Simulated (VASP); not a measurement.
# HfH3 in VASP: further runs

Runs on HfH3. Level: PBEsol. Tasks: single point.

All numbers are computed with VASP 6.6.1; they aren't measurements. Logs are shortened: lines on timing, memory, paths and dates and some standing lists are left out, and cuts for length are marked.

## Step 1: The cell of the first run

Symmetry: I4/mmm, No. 139, tetragonal system. Conventional cell: a = 3.053 Å, b = 3.053 Å, c = 6.068 Å, α = 90.00°, β = 90.00°, γ = 90.00°. Within 2.8 Å of Hf (site symmetry 4/mmm) lie 12 H at 2.15 to 2.16 Å. Within 2.8 Å of H (site symmetry -4m2) lie 4 Hf at 2.15 Å and 8 H at 2.15 to 2.16 Å. H (site symmetry 4/mmm) has 8 H at 2.15 Å and 4 Hf at 2.16 Å within 2.8 Å.

## Step 2: Single point, PBEsol

Input file INCAR:

```
PREC = Accurate
ENCUT = 520
EDIFF = 1E-6
ISMEAR = -1
SIGMA = 0.15
LREAL = False
LASPH = True
NELM = 60
ALGO = Normal
ISIF = 2
LWAVE = False
LCHARG = False
GGA = PS
NBANDS = 14
```

Input file KPOINTS:

```
Automatic mesh
0
Gamma
  16 16 16
```

Input file POSCAR:

```
HfH3
1.0
   -1.5265120000      1.5265120000      3.0340320000
    1.5265120000     -1.5265120000      3.0340320000
    1.5265120000      1.5265120000     -3.0340320000
Hf H
1 3
Direct
    0.0000000000      0.0000000000      0.0000000000
    0.7500000000      0.2500000000      0.5000000000
    0.2500000000      0.7500000000      0.5000000000
    0.5000000000      0.5000000000      0.0000000000
```

Potentials or basis: VASP PAW PBE potentials, release 64 (Hf_pv, H).

On the command line:

```sh
> cat potpaw_PBE.64/Hf_pv/POTCAR potpaw_PBE.64/H/POTCAR > POTCAR
> mpirun -np 1 vasp_std > vasp.out
```

OUTCAR:

```text
PREC = Accurate
   ENCUT = 520
   EDIFF = 1E-6
   ISMEAR = -1
   LREAL = False
   LASPH = True
   NELM = 60
   ISIF = 2
   GGA = PS

 ion  position               nearest neighbor table
   1  0.000  0.000  0.000-   2 2.15   3 2.15   2 2.15   3 2.15   2 2.15   3 2.15   2 2.15   3 2.15
                             4 2.16   4 2.16   4 2.16   4 2.16
   2  0.750  0.250  0.500-   1 2.15   1 2.15   1 2.15   1 2.15
   3  0.250  0.750  0.500-   1 2.15   1 2.15   1 2.15   1 2.15
   4  0.500  0.500  0.000-   1 2.16   1 2.16   1 2.16   1 2.16

  LATTYP: Found a body centered tetragonal cell.
 ALAT       =     3.0530240000
 C/A-ratio  =     1.9875585649

  Lattice vectors:

 A1 = (  -1.5265120000,   1.5265120000,   3.0340320000)
 A2 = (   1.5265120000,  -1.5265120000,   3.0340320000)
 A3 = (   1.5265120000,   1.5265120000,  -3.0340320000)

Analysis of symmetry for initial positions (statically):
=====================================================================
 Subroutine PRICEL returns:
 Original cell was already a primitive cell.

 Routine SETGRP: Setting up the symmetry group for a
 body centered tetragonal supercell.

 Subroutine GETGRP returns: Found 16 space group operations
 (whereof 16 operations were pure point group operations)
 out of a pool of 16 trial point group operations.

The static configuration has the point symmetry D_4h.

Analysis of symmetry for dynamics (positions and initial velocities):
=====================================================================
 Subroutine PRICEL returns:
 Original cell was already a primitive cell.

 Routine SETGRP: Setting up the symmetry group for a
 body centered tetragonal supercell.

 Subroutine GETGRP returns: Found 16 space group operations
 (whereof 16 operations were pure point group operations)
 out of a pool of 16 trial point group operations.

The dynamic configuration has the point symmetry D_4h.

 Subroutine INISYM returns: Found 16 space group operations
 (whereof 16 operations are pure point group operations),
 and found     1 'primitive' translations

----------------------------------------------------------------------------------------

                                     Primitive cell

  volume of cell :      28.2801

  direct lattice vectors                    reciprocal lattice vectors
    -1.526512000  1.526512000  3.034032000     0.000000000  0.327544101  0.164797207
     1.526512000 -1.526512000  3.034032000     0.327544101  0.000000000  0.164797207
     1.526512000  1.526512000 -3.034032000     0.327544101  0.327544101  0.000000000

  length of vectors
     3.723684727  3.723684727  3.723684727     0.366665048  0.366665048  0.463217309

  position of ions in fractional coordinates (direct lattice)
     0.000000000  0.000000000  0.000000000
     0.750000000  0.250000000  0.500000000
     0.250000000  0.750000000  0.500000000
     0.500000000  0.500000000  0.000000000

  ion indices of the primitive-cell ions
   primitive index   ion index
                 1           1
                 2           2
                 3           3
                 4           4

----------------------------------------------------------------------------------------

 KPOINTS: Automatic mesh

Automatic generation of k-mesh.
 Grid dimensions read from file:
 generate k-points for:   16   16   16

 Generating k-lattice:

  Cartesian coordinates                     Fractional coordinates (reciprocal lattice)
     0.000000000  0.020471506  0.010299825     0.062500000  0.000000000  0.000000000
     0.020471506  0.000000000  0.010299825     0.000000000  0.062500000  0.000000000
     0.020471506  0.020471506  0.000000000     0.000000000  0.000000000  0.062500000

  Length of vectors
     0.022916565  0.022916565  0.028951082

  Shift w.r.t. Gamma in fractional coordinates (k-lattice)
     0.000000000  0.000000000  0.000000000

 Subroutine IBZKPT returns following result:
 ===========================================

 Found    349 irreducible k-points:

 Following reciprocal coordinates:
            Coordinates               Weight
  0.000000  0.000000  0.000000      1.000000
  0.062500  0.000000 -0.000000      8.000000
  0.125000  0.000000 -0.000000      8.000000
  0.187500  0.000000 -0.000000      8.000000
  0.250000  0.000000 -0.000000      8.000000
  0.312500  0.000000  0.000000      8.000000
[... 16 lines left out ...]
 -0.125000  0.062500  0.000000     16.000000
 -0.062500  0.062500  0.000000      4.000000
 [... further k-points ...]
   k-points           NKPTS =    349   k-points in BZ     NKDIM =    349   number of bands    NBANDS=     14
   number of dos      NEDOS =    301   number of ions     NIONS =      4
   total plane-waves  NPLWV =  21952
   dimension x,y,z NGX =    28 NGY =   28 NGZ =   28
   dimension x,y,z NGXF=    56 NGYF=   56 NGZF=   56
   ions per type =               1   3
   NGX,Y,Z   is equivalent  to a cutoff of  12.50, 12.50, 12.50 a.u.
   NGXF,Y,Z  is equivalent  to a cutoff of  25.00, 25.00, 25.00 a.u.
 SYSTEM =  unknown system
   PREC   = accura    normal or accurate (medium, high low for compatibility)
   ISTART =      0    job   : 0-new  1-cont  2-samecut
   ICHARG =      2    charge: 1-file 2-atom 10-const
   ISPIN  =      1    spin polarized calculation?
   LNONCOLLINEAR =      F non collinear calculations
   LSORBIT =      F    spin-orbit coupling
   LASPH  =      T    aspherical Exc in radial PAW
   ENCUT  =  520.0 eV  38.22 Ry    6.18 a.u.   6.92  6.92  6.92*2*pi/ulx,y,z
   NELM   =     60;   NELMIN=  2; NELMDL= -5     # of ELM steps
   EDIFF  = 0.1E-05   stopping-criterion for ELM
   LREAL  =      F    real-space projection
   EDIFFG = 0.1E-04   stopping-criterion for IOM
   NSW    =      0    number of steps for IOM
   IBRION =     -1    ionic relax: 0-MD 1-quasi-New 2-CG
   NFREE  =      0    steps in history (QN), initial steepest desc. (CG)
   ISIF   =      2    stress and relaxation
   ISYM   =      2    0-nonsym 1-usesym 2-fastsym
   POTIM  = 0.5000    time-step for ionic-motion
   TEBEG  =    0.0;   TEEND  =   0.0 temperature during run
   PSTRESS=    0.0 pullay stress
   NELECT =      13.0000    total number of electrons
   NUPDOWN=      -1.0000    fix difference up-down
   EMIN   =  10.00;   EMAX   =-10.00  energy-range for DOS
   EFERMI =   0.00;   METHOD = LEGACY
   ISMEAR =    -1;   SIGMA  =   0.15  broadening in eV -4-tet -1-fermi 0-gaus
   EFERMI_NEDOS =   21; number of points for ismear=-14 and -15
   IALGO  =     38    algorithm
   IMIX   =      4    mixing-type and parameters
     AMIX     =   0.40;   BMIX     =  1.00
     AMIX_MAG =   1.60;   BMIX_MAG =  1.00
  volume/ion in A,a.u.               =       7.07        47.71
  Fermi-wavevector in a.u.,A,eV,Ry     =   1.263463  2.387598 21.719496  1.596338
  Thomas-Fermi vector in A             =   2.396818
   LORBIT       =      0    0 simple, 1 ext, 2 COOP (PROOUT), +10 PAW based schemes
   GGA     = PS    functional components
   LHFCALC =     F    Hartree Fock is set to
   AEXX    =    0.0000 exact exchange contribution
   IVDW    =     0    specifies the selected vdW correction
   LEPSILON=     F    determine dielectric tensor
   LRPA    =     F    only Hartree local field effects (RPA)
 non-spin polarized calculation
  energy-cutoff  :      520.00
  volume of cell :       28.28
 maximum number of plane-waves:       782
   NGX = 13   NGY = 13   NGZ = 13

 number of electron      12.9999999 magnetization

 Free energy of the ion-electron system (eV)
  ---------------------------------------------------
  ext. energy  EPLUGINS =         0.00000000
  ---------------------------------------------------
  free energy    TOTEN  =       -21.61372585 eV

  energy without entropy =      -21.54932590  energy(sigma->0) =      -21.58152588

 E-fermi :   5.7159     XC(G=0): -11.6698

 val. band max:        5.7149287312   @ k =  -0.1875   0.1875   0.0000
 cond. band min:       5.7223539157   @ k =  -0.3125   0.3125   0.0000
 fundamental gap:      0.0074251845
 Fermi energy:         5.7158693145

 k-point     1 :       0.0000    0.0000    0.0000
  band No.  band energies     occupation
      1     -25.9754      2.00000
      2     -25.5583      2.00000
      3     -25.5583      2.00000
      4      -6.6870      2.00000
      5       1.8645      2.00000
      6       3.6721      2.00000
      7       5.0908      1.96948
      8       6.5007      0.01063
      9       6.5007      0.01063
     10       9.8402      0.00000
     11      12.1914      0.00000
     12      12.2996      0.00000
     13      17.6153      0.00000
     14      18.0119      0.00000

 k-point     2 :       0.0625    0.0000   -0.0000
  band No.  band energies     occupation
      1     -25.9775      2.00000
      2     -25.5862      2.00000
      3     -25.5567      2.00000
      4      -6.5798      2.00000
      5       1.8939      2.00000
      6       3.5682      2.00000
      7       4.6250      1.99861
      8       6.5544      0.00744
      9       7.1199      0.00017
     10       9.6526      0.00000
     11      11.8421      0.00000
     12      12.6010      0.00000
     13      17.6035      0.00000
     14      18.1659      0.00000
[... 343 lines left out ...]
      1     -25.9753      2.00000
      2     -25.6623      2.00000
      3     -25.5777      2.00000
      4      -6.2452      2.00000
      5       2.1301      2.00000
      6       3.1214      2.00000
      7       4.1173      1.99995
      8       6.3462      0.02949
      9       8.5040      0.00000
     10       8.7590      0.00000
     11      11.3112      0.00000
     12      13.4300      0.00000
     13      17.5772      0.00000
     14      18.0936      0.00000

 k-point    24 :      -0.0625    0.0625    0.0000
  band No.  band energies     occupation
      1     -25.9741      2.00000
      2     -25.5882      2.00000
      3     -25.5795      2.00000
      4      -6.5160      2.00000
      5       1.9916      2.00000
      6       3.8085      1.99999
      7       4.0678      1.99997
      8       6.3405      0.03061
      9       7.6520      0.00000
     10       9.3787      0.00000
     11      11.7275      0.00000
     12      12.7430      0.00000
     13      17.6075      0.00000
     14      18.1204      0.00000

 [... further k-points ...]

------------------------ aborting loop because EDIFF is reached ----------------------------------------

  FORCE on cell =-STRESS in cart. coord.  units (eV):
  Direction    XX          YY          ZZ          XY          YZ          ZX
  --------------------------------------------------------------------------------------
  -------------------------------------------------------------------------------------
  Total       -0.5907102     -0.5907102     -1.3551274      0.0000000     -0.0000000     -0.0000000
  in kB      -33.4660507    -33.4660507    -76.7732837      0.0000000     -0.0000000     -0.0000000
  external PRESSURE =     -47.9017950 kB  Pullay stress =       0.0000000 kB

 VOLUME and BASIS-vectors are now :
 -----------------------------------------------------------------------------
  energy-cutoff  :      520.00
  volume of cell :       28.28
      direct lattice vectors                 reciprocal lattice vectors
    -1.526512000  1.526512000  3.034032000     0.000000000  0.327544101  0.164797207
     1.526512000 -1.526512000  3.034032000     0.327544101  0.000000000  0.164797207
     1.526512000  1.526512000 -3.034032000     0.327544101  0.327544101  0.000000000

 POSITION                                       TOTAL-FORCE (eV/Angst)
 -----------------------------------------------------------------------------------
      0.00000      0.00000      0.00000         0.000000     -0.000000     -0.000000
      0.00000      1.52651      1.51702        -0.000000     -0.000000      0.000000
      1.52651      0.00000      1.51702         0.000000      0.000000      0.000000
      0.00000      0.00000      3.03403         0.000000     -0.000000     -0.000000
 -----------------------------------------------------------------------------------
    total drift:                                0.000000     -0.000000     -0.000000

  FREE ENERGIE OF THE ION-ELECTRON SYSTEM (eV)
  ---------------------------------------------------
  free  energy   TOTEN  =       -21.6137258531 eV

  energy  without entropy=      -21.5493259000  energy(sigma->0) =      -21.58152588
```

Wall time 86 s (1 thread of AMD EPYC 9R45 (Zen 5), shared host); peak memory 0.23 GiB.

What came out:

| Property | Result |
| --- | --- |
| Free energy | -21.6137 eV |
| Pressure | -4.8 GPa |
| Band gap on the k mesh | zero (an odd number of electrons rules out a gap without spin polarisation) |

Caveat: the cell stands under tension; the PAW data sets were made with another functional, which shifts forces and pressure a little; spin-orbit coupling is left out, which moves the levels of the heavy elements; an odd number of electrons without spin polarisation forces a metal; a magnetic or distorted state may lie lower.

(Continued in part 2 of 2.)
